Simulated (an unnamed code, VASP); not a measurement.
**Zr in VASP and in the unnamed code**

INCAR

```
PREC = Accurate
ENCUT = 400
EDIFF = 1E-6
ISMEAR = 1
SIGMA = 0.1
LREAL = F
LASPH = T
NELM = 120
ALGO = Normal
ISIF = 2
LWAVE = F
LCHARG = T
LDIPOL = T
IDIPOL = 3
DIPOL = 0.5 0.5 0.430
GGA = PS
IVDW = 13
LELF = T
LVHAR = T
LVACPOTAV = T
NBANDS = 84
GGA_COMPAT = F
NELMDL = -8
```

Contents of KPOINTS:

```
regular mesh
0
Gamma
  6 6 1
```

Contents of POSCAR:

```
Zr
1.0
    3.1783111588      5.5049964092      0.0000000000
   -6.3566223175      0.0000000000      0.0000000000
    0.0000000000      0.0000000000     21.9912758577
Zr
12
Direct
    0.1666666667      0.3333333333      0.3183080438
    0.1666666667      0.8333333333      0.3183080438
    0.6666666667      0.3333333333      0.3183080438
    0.6666666667      0.8333333333      0.3183080438
    0.3312261636      0.6725053848      0.4264481329
    0.3333333333      0.1666666667      0.4288268487
    0.8274946152      0.6587207789      0.4264481329
    0.8412792211      0.1687738364      0.4264481329
    0.1829528055      0.3521479686      0.5476916326
    0.1478520314      0.8308048369      0.5476916326
    0.6691951631      0.3170471945      0.5476916326
    0.6666666667      0.8333333333      0.5405580486
```

Input for the unnamed code:

```yaml
crystal:
  lattice:
    - [3.178311158, 5.5049964079, 0.0]
    - [-6.356622316, 0.0, 0.0]
    - [0.0, 0.0, 21.9912758565]
  atoms:
    - { symbol: Zr, position: [0.1666666667, 0.3333333333, 0.3183080439] }
    - { symbol: Zr, position: [0.1666666667, 0.8333333333, 0.3183080439] }
    - { symbol: Zr, position: [0.6666666667, 0.3333333333, 0.3183080439] }
    - { symbol: Zr, position: [0.6666666667, 0.8333333333, 0.3183080439] }
    - { symbol: Zr, position: [0.3312257567, 0.6725051291, 0.4264479122] }
    - { symbol: Zr, position: [0.3333333333, 0.1666666667, 0.4288266594] }
    - { symbol: Zr, position: [0.8274948709, 0.6587206276, 0.4264479122] }
    - { symbol: Zr, position: [0.8412793724, 0.1687742433, 0.4264479122] }
    - { symbol: Zr, position: [0.1829526395, 0.3521480925, 0.5476911383] }
    - { symbol: Zr, position: [0.1478519075, 0.8308045469, 0.5476911383] }
    - { symbol: Zr, position: [0.6691954531, 0.3170473605, 0.5476911383] }
    - { symbol: Zr, position: [0.6666666667, 0.8333333333, 0.5405574998] }
basis:
  ecutwfc: 420
kpoints:
  mp_grid: { grid: [6, 6, 1] }
hamiltonian:
  xc: pbesol
  dispersion: d4
  pseudopotentials: { kind: paw, paw: { folder: soft_1 } }
scf:
  occupations: { method: methfessel_paxton, width: 0.1 }
  n_extra_bands: 14
  max_iter: 160
output:
  forces: true
  eigenvalues: true
  write_density: true
  write_potential: true
  elf: true
  volumetric_format: npy
efield:
  axis: 3
  dipole_correction: true
```

Alike in both runs: task single point; functional PBEsol; dispersion D4; k mesh 6 × 6 × 1; occupations methfessel-paxton of order 1, width 0.1 eV; no spin polarisation.

|  | VASP | unnamed code |
| --- | --- | --- |
| version | VASP 6.6.1 | unnamed code |
| potentials or method | VASP PAW PBE potentials, release 64 (Zr_sv) | scalar-relativistic, plane waves, PAW |
| plane-wave cutoff (eV) | 400 | 420 |
| valence electrons in the cell | 144 | 144 |

The unnamed code gave:

```
gap on the k mesh at the Fermi level (eV) : none
rms of the force components (eV/Å)        : 0.283
```

Question: Estimate VASP's values.

Answer: gap on the k mesh at the Fermi level (eV): none; rms of the force components (eV/Å): 0.284.

VASP's potentials were made for PBE, not for PBEsol, and the unnamed code warns of the same on its side. Atom by atom the forces differ by 0.003 eV/Å (rms over components). A gap of «none» marks a metal or a gap that the smearing closes. The unnamed code's warnings: xc potential rough in thin density.

Cost of the runs:

|  | VASP | unnamed code |
| --- | --- | --- |
| wall time | not given | 2.5 s |
| run on | 1 core | 2 threads |
| processor | virtual AMD Turin | AMD EPYC 7R13 (Zen 3) |
| GPUs | none | 1 NVIDIA H100 GPU |
| launch command | `mpirun -np 1 vasp_std > vasp.out` | not recorded |

Each time is that of a single run on a host shared with other jobs, which can slow it. A run may also have computed things that aren't shown. The unnamed code was a development build.
